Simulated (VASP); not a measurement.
# SiB4 (P6/mmm) in VASP: relaxation of cell and atoms with PBE

Aim: the relaxation of cell and atoms of SiB4 with PBE.

Program: VASP 6.6.1. These are calculated values, not measurements. Logs are shortened: lines on timing, memory, paths and dates and some standing lists are left out, and cuts for length are marked.

### 1 The cell of the first run

It takes space group P6/mmm (No. 191, hexagonal). The conventional cell has a = 3.069 Å, b = 3.069 Å, c = 5.801 Å, α = 90.00°, β = 90.00°, γ = 120.00°. Si (site symmetry 6/mmm) has 2 B at 2.04 Å within 2.7 Å. Within 2.3 Å of B (site symmetry 6mm) lie 7 B at 1.73 to 1.97 Å and 1 Si at 2.04 Å. B (site symmetry -6m2) has 9 B at 1.77 to 1.97 Å within 2.4 Å.

The cell was generated, and may not be a known phase.

### 2 Relaxation of cell and atoms, PBE

Contents of INCAR:

```
SYSTEM = SiB4
PREC = Accurate
ENCUT = 500
EDIFF = 1E-7
ISMEAR = 0
SIGMA = 0.1
LREAL = .False.
LASPH = .True.
NELM = 120
ALGO = Normal
ISIF = 3
LWAVE = .False.
LCHARG = .False.
GGA = PE
IBRION = 2
NSW = 90
EDIFFG = -0.04
GGA_COMPAT = .False.
NELMIN = 4
```

Contents of KPOINTS:

```
regular mesh
0
Gamma
  6 6 4
  0 0 0
```

Contents of POSCAR:

```
SiB4
1.0
    3.0689333700      0.0000000000      0.0000000000
   -1.5344666900      2.6577742700      0.0000000000
    0.0000000000      0.0000000000      5.8014895200
Si B
1 4
Direct
    0.0000000000      0.0000000000      0.0000000000
    0.0000000000      0.0000000000      0.3511142300
    0.0000000000      0.0000000000      0.6488857700
    0.3333333300      0.6666666700      0.5000000000
    0.6666666700      0.3333333300      0.5000000000
```

Potentials or basis: VASP PAW PBE potentials, release 64 (Si, B).

Launch:

```sh
cat potpaw_PBE.64/Si/POTCAR potpaw_PBE.64/B/POTCAR > POTCAR
mpirun -np 1 vasp_std > vasp.out
```

OUTCAR:

```text
SYSTEM = SiB4
   PREC = Accurate
   ENCUT = 500
   EDIFF = 1E-7
   ISMEAR = 0
   LREAL = .False.
   LASPH = .True.
   NELM = 120
   ISIF = 3
   GGA = PE
   IBRION = 2
   NSW = 90
   EDIFFG = -0.04
   NELMIN = 4

 ion  position               nearest neighbor table
   1  0.000  0.000  0.000-   2 2.04   3 2.04
   2  0.000  0.000  0.351-   3 1.73   4 1.97   5 1.97   5 1.97   4 1.97   5 1.97   4 1.97   1 2.04

   3  0.000  0.000  0.649-   2 1.73   4 1.97   5 1.97   5 1.97   4 1.97   5 1.97   4 1.97   1 2.04

   4  0.333  0.667  0.500-   5 1.77   5 1.77   5 1.77   2 1.97   3 1.97   3 1.97   2 1.97   3 1.97
                             2 1.97
   5  0.667  0.333  0.500-   4 1.77   4 1.77   4 1.77   2 1.97   3 1.97   2 1.97   3 1.97   2 1.97
                             3 1.97

  LATTYP: Found a hexagonal cell.
 ALAT       =     3.0689333700
 C/A-ratio  =     1.8903927914

  Lattice vectors:

 A1 = (   3.0689333700,   0.0000000000,   0.0000000000)
 A2 = (  -1.5344666900,   2.6577742700,   0.0000000000)
 A3 = (   0.0000000000,   0.0000000000,   5.8014895200)

Analysis of symmetry for initial positions (statically):
=====================================================================
 Subroutine PRICEL returns:
 Original cell was already a primitive cell.

 Routine SETGRP: Setting up the symmetry group for a
 hexagonal supercell.

 Subroutine GETGRP returns: Found 24 space group operations
 (whereof 24 operations were pure point group operations)
 out of a pool of 24 trial point group operations.

The static configuration has the point symmetry D_6h.

Analysis of symmetry for dynamics (positions and initial velocities):
=====================================================================
 Subroutine PRICEL returns:
 Original cell was already a primitive cell.

 Routine SETGRP: Setting up the symmetry group for a
 hexagonal supercell.

 Subroutine GETGRP returns: Found 24 space group operations
 (whereof 24 operations were pure point group operations)
 out of a pool of 24 trial point group operations.

The dynamic configuration has the point symmetry D_6h.

 Subroutine INISYM returns: Found 24 space group operations
 (whereof 24 operations are pure point group operations),
 and found     1 'primitive' translations

----------------------------------------------------------------------------------------

                                     Primitive cell

  volume of cell :      47.3200

  direct lattice vectors                    reciprocal lattice vectors
     3.068933370  0.000000000  0.000000000     0.325846110  0.188127339  0.000000000
    -1.534466690  2.657774270  0.000000000     0.000000000  0.376254677  0.000000000
     0.000000000  0.000000000  5.801489520     0.000000000  0.000000000  0.172369526

  length of vectors
     3.068933370  3.068933380  5.801489520     0.376254678  0.376254677  0.172369526

  position of ions in fractional coordinates (direct lattice)
     0.000000000  0.000000000  0.000000000
     0.000000000  0.000000000  0.351114230
     0.000000000  0.000000000  0.648885770
     0.333333330  0.666666670  0.500000000
     0.666666670  0.333333330  0.500000000

  ion indices of the primitive-cell ions
   primitive index   ion index
                 1           1
                 2           2
                 3           3
                 4           4
                 5           5

----------------------------------------------------------------------------------------

 KPOINTS: regular mesh

Automatic generation of k-mesh.
 Grid dimensions read from file:
 generate k-points for:    6    6    4

 Generating k-lattice:

  Cartesian coordinates                     Fractional coordinates (reciprocal lattice)
     0.054307685  0.031354557  0.000000000     0.166666667 -0.000000000  0.000000000
     0.000000000  0.062709113  0.000000000     0.000000000  0.166666667  0.000000000
     0.000000000  0.000000000  0.043092382     0.000000000  0.000000000  0.250000000

  Length of vectors
     0.062709113  0.062709113  0.043092382

  Shift w.r.t. Gamma in fractional coordinates (k-lattice)
     0.000000000  0.000000000  0.000000000

 Subroutine IBZKPT returns following result:
 ===========================================

 Found     21 irreducible k-points:

 Following reciprocal coordinates:
            Coordinates               Weight
  0.000000  0.000000  0.000000      1.000000
  0.166667  0.000000  0.000000      6.000000
  0.333333 -0.000000  0.000000      6.000000
  0.500000  0.000000  0.000000      3.000000
  0.166667  0.166667  0.000000      6.000000
  0.333333  0.166667  0.000000     12.000000
[... 13 lines left out ...]
  0.333333  0.166667  0.500000     12.000000
  0.333333  0.333333  0.500000      2.000000
   k-points           NKPTS =     21   k-points in BZ     NKDIM =     21   number of bands    NBANDS=     12
   number of dos      NEDOS =    301   number of ions     NIONS =      5
   total plane-waves  NPLWV =  24192
   dimension x,y,z NGX =    24 NGY =   24 NGZ =   42
   dimension x,y,z NGXF=    48 NGYF=   48 NGZF=   84
   ions per type =               1   4
   NGX,Y,Z   is equivalent  to a cutoff of  13.00, 13.00, 12.04 a.u.
   NGXF,Y,Z  is equivalent  to a cutoff of  26.00, 26.00, 24.07 a.u.
 SYSTEM =  SiB4
   PREC   = accura    normal or accurate (medium, high low for compatibility)
   ISTART =      0    job   : 0-new  1-cont  2-samecut
   ICHARG =      2    charge: 1-file 2-atom 10-const
   ISPIN  =      1    spin polarized calculation?
   LNONCOLLINEAR =      F non collinear calculations
   LSORBIT =      F    spin-orbit coupling
   LASPH  =      T    aspherical Exc in radial PAW
   ENCUT  =  500.0 eV  36.75 Ry    6.06 a.u.   5.60  5.60 10.58*2*pi/ulx,y,z
   NELM   =    120;   NELMIN=  4; NELMDL= -5     # of ELM steps
   EDIFF  = 0.1E-06   stopping-criterion for ELM
   LREAL  =      F    real-space projection
   EDIFFG = -.4E-01   stopping-criterion for IOM
   NSW    =     90    number of steps for IOM
   IBRION =      2    ionic relax: 0-MD 1-quasi-New 2-CG
   NFREE  =      1    steps in history (QN), initial steepest desc. (CG)
   ISIF   =      3    stress and relaxation
   ISYM   =      2    0-nonsym 1-usesym 2-fastsym
   POTIM  = 0.5000    time-step for ionic-motion
   TEBEG  =    0.0;   TEEND  =   0.0 temperature during run
   PSTRESS=    0.0 pullay stress
   NELECT =      16.0000    total number of electrons
   NUPDOWN=      -1.0000    fix difference up-down
   EMIN   =  10.00;   EMAX   =-10.00  energy-range for DOS
   EFERMI =   0.00;   METHOD = LEGACY
   ISMEAR =     0;   SIGMA  =   0.10  broadening in eV -4-tet -1-fermi 0-gaus
   EFERMI_NEDOS =   21; number of points for ismear=-14 and -15
   IALGO  =     38    algorithm
   IMIX   =      4    mixing-type and parameters
     AMIX     =   0.40;   BMIX     =  1.00
     AMIX_MAG =   1.60;   BMIX_MAG =  1.00
  volume/ion in A,a.u.               =       9.46        63.87
  Fermi-wavevector in a.u.,A,eV,Ry     =   1.140512  2.155255 17.698013  1.300767
  Thomas-Fermi vector in A             =   2.277214
   LORBIT       =      0    0 simple, 1 ext, 2 COOP (PROOUT), +10 PAW based schemes
   GGA     = PE    functional components
   LHFCALC =     F    Hartree Fock is set to
   AEXX    =    0.0000 exact exchange contribution
   IVDW    =     0    specifies the selected vdW correction
   LEPSILON=     F    determine dielectric tensor
   LRPA    =     F    only Hartree local field effects (RPA)
 conjugate gradient relaxation of ions
 non-spin polarized calculation
 Gauss-broadening in eV      SIGMA  =   0.10
  energy-cutoff  :      500.00
  volume of cell :       47.32
 maximum number of plane-waves:      1221
 NGX is ok and might be reduce to    24

--------------------------------------- Ionic step        1  -------------------------------------------

 number of electron      16.0000000 magnetization

 Free energy of the ion-electron system (eV)
  ---------------------------------------------------
  ext. energy  EPLUGINS =         0.00000000
  ---------------------------------------------------
  free energy    TOTEN  =       -26.84861557 eV

  energy without entropy =      -26.84116520  energy(sigma->0) =      -26.84489039

------------------------ aborting loop because EDIFF is reached ----------------------------------------

  FORCE on cell =-STRESS in cart. coord.  units (eV):
  Direction    XX          YY          ZZ          XY          YZ          ZX
  --------------------------------------------------------------------------------------
  -------------------------------------------------------------------------------------
  Total       -3.1304084     -3.1304085      3.0977730      0.0000000     -0.0000000      0.0000000
  in kB     -105.9903984   -105.9903991    104.8854179      0.0000002     -0.0000000      0.0000000
  external PRESSURE =     -35.6984599 kB  Pullay stress =       0.0000000 kB

 VOLUME and BASIS-vectors are now :
 -----------------------------------------------------------------------------
  energy-cutoff  :      500.00
  volume of cell :       47.32
      direct lattice vectors                 reciprocal lattice vectors
     3.068933370  0.000000000  0.000000000     0.325846110  0.188127339  0.000000000
    -1.534466690  2.657774270  0.000000000     0.000000000  0.376254677  0.000000000
     0.000000000  0.000000000  5.801489520     0.000000000  0.000000000  0.172369526
[... 196 lines left out ...]
 POSITION                                       TOTAL-FORCE (eV/Angst)
 -----------------------------------------------------------------------------------
      0.00000      0.00000      0.00000         0.000000      0.000000      0.000000
      0.00000     -0.00000      2.01025        -0.000000      0.000000     -0.023704
      0.00000     -0.00000      3.89813         0.000000     -0.000000      0.023704
     -0.00000      1.72861      2.95419        -0.000000      0.000000      0.000000
      1.49702      0.86430      2.95419         0.000000      0.000000      0.000000
 -----------------------------------------------------------------------------------
    total drift:                                0.000000      0.000000      0.000000

  FREE ENERGIE OF THE ION-ELECTRON SYSTEM (eV)
  ---------------------------------------------------
  free  energy   TOTEN  =       -27.0970104774 eV

  energy  without entropy=      -27.0878449770  energy(sigma->0) =      -27.09242773

--------------------------------------- Ionic step        7  -------------------------------------------

 number of electron      15.9999999 magnetization

 Free energy of the ion-electron system (eV)
  ---------------------------------------------------
  ext. energy  EPLUGINS =         0.00000000
  ---------------------------------------------------
  free energy    TOTEN  =       -27.09711849 eV

  energy without entropy =      -27.08815118  energy(sigma->0) =      -27.09263483

 E-fermi :   7.8750     XC(G=0): -11.2461

 val. band max:        7.6220668118   @ k =   0.1667   0.1667   0.2500
 cond. band min:       7.9012171442   @ k =   0.1667   0.0000   0.5000
 fundamental gap:      0.2791503325
 Fermi energy:         7.8750096319

 k-point     1 :       0.0000    0.0000    0.0000
  band No.  band energies     occupation
      1     -10.0919      2.00000
      2      -3.3659      2.00000
      3      -3.1149      2.00000
      4       4.9293      2.00000
      5       4.9293      2.00000
      6       5.3984      2.00000
      7       5.3984      2.00000
      8       5.4847      2.00000
      9       7.3374      2.00000
     10      11.3776      0.00000
     11      11.3776      0.00000
     12      11.8373      0.00000

 k-point     2 :       0.1667    0.0000    0.0000
  band No.  band energies     occupation
      1      -9.6327      2.00000
      2      -2.8402      2.00000
      3      -2.6044      2.00000
      4       1.2527      2.00000
      5       2.3529      2.00000
      6       5.5206      2.00000
      7       6.8644      2.00000
      8       7.6101      1.99982
      9       8.8580      0.00000
     10      10.0048      0.00000
     11      10.7885      0.00000
     12      11.7522      0.00000
[... 305 lines left out ...]
 POSITION                                       TOTAL-FORCE (eV/Angst)
 -----------------------------------------------------------------------------------
      0.00000      0.00000      0.00000         0.000000      0.000000      0.000000
      0.00000     -0.00000      2.00972        -0.000000      0.000000     -0.002650
      0.00000     -0.00000      3.89951         0.000000     -0.000000      0.002650
     -0.00000      1.73002      2.95462        -0.000000     -0.000000      0.000000
      1.49824      0.86501      2.95462        -0.000000     -0.000000      0.000000
 -----------------------------------------------------------------------------------
    total drift:                                0.000000     -0.000000      0.000000

  FREE ENERGIE OF THE ION-ELECTRON SYSTEM (eV)
  ---------------------------------------------------
  free  energy   TOTEN  =       -27.0971184853 eV

  energy  without entropy=      -27.0881511835  energy(sigma->0) =      -27.09263483

 reached required accuracy - stopping structural energy minimisation
```

Wall time 65 s (1 thread of Intel Xeon 8481C, shared host); peak memory 0.16 GiB.

What came out:

```yaml
Free_energy: -27.0971 eV
Relaxed_volume: 9.19 Å³/atom
Relaxed_cell: a = 2.996 Å, b = 2.996 Å, c = 5.909 Å, α = 90.00°, β = 90.00°, γ = 120.00°
Space_group_after_relaxing_to_0.1_Å: P6/mmm (No. 191)
Energy_gained_by_relaxing: 49.7 meV/atom
Ionic_steps: 7
Pressure_after_relaxing: 0.2 GPa
Band_gap_on_the_k_mesh: zero (bands 8 and 9 overlap by 2.75 eV)
```

Forces in eV/Å, atoms in the order of the input:
```
Si   0.000  0.000  0.000
B    0.000  0.000 -0.003
B    0.000  0.000  0.003
B    0.000  0.000  0.000
B    0.000  0.000  0.000
```

Stress tensor (GPa, compression positive):
```
-0.06  0.00  0.00
 0.00 -0.06  0.00
 0.00  0.00  0.62
```

Step by step:
| step | energy change (eV) | largest force (eV/Å) | pressure (GPa) | volume (Å³) |
| --- | --- | --- | --- | --- |
| 1 | 0.0000 | 2.1476 | -3.57 | 47.32 |
| 2 | -0.1942 | 1.0284 | 0.73 | 45.83 |
| 3 | -0.2454 | 0.2239 | -1.19 | 46.31 |
| 4 | -0.2457 | 0.1464 | -1.33 | 46.35 |
| 5 | -0.2457 | 0.1047 | -1.40 | 46.37 |
| 6 | -0.2484 | 0.0237 | 0.48 | 45.87 |
| 7 | -0.2485 | 0.0027 | 0.17 | 45.95 |

Final structure:
```
CELL_PARAMETERS angstrom
2.99647 0.00000 0.00000
-1.49824 2.59502 0.00000
0.00000 0.00000 5.90924
ATOMIC_POSITIONS crystal
Si 0.00000 0.00000 0.00000
B 0.00000 0.00000 0.34010
B 0.00000 0.00000 0.65990
B 0.33333 0.66667 0.50000
B 0.66667 0.33333 0.50000
```

Caveat: the k points lie up to 0.40 Å⁻¹ apart in the final cell, too coarse for converged energies and pressures of a metal.

The gap in the log of VASP goes by the Fermi energy; the results here count the filled bands.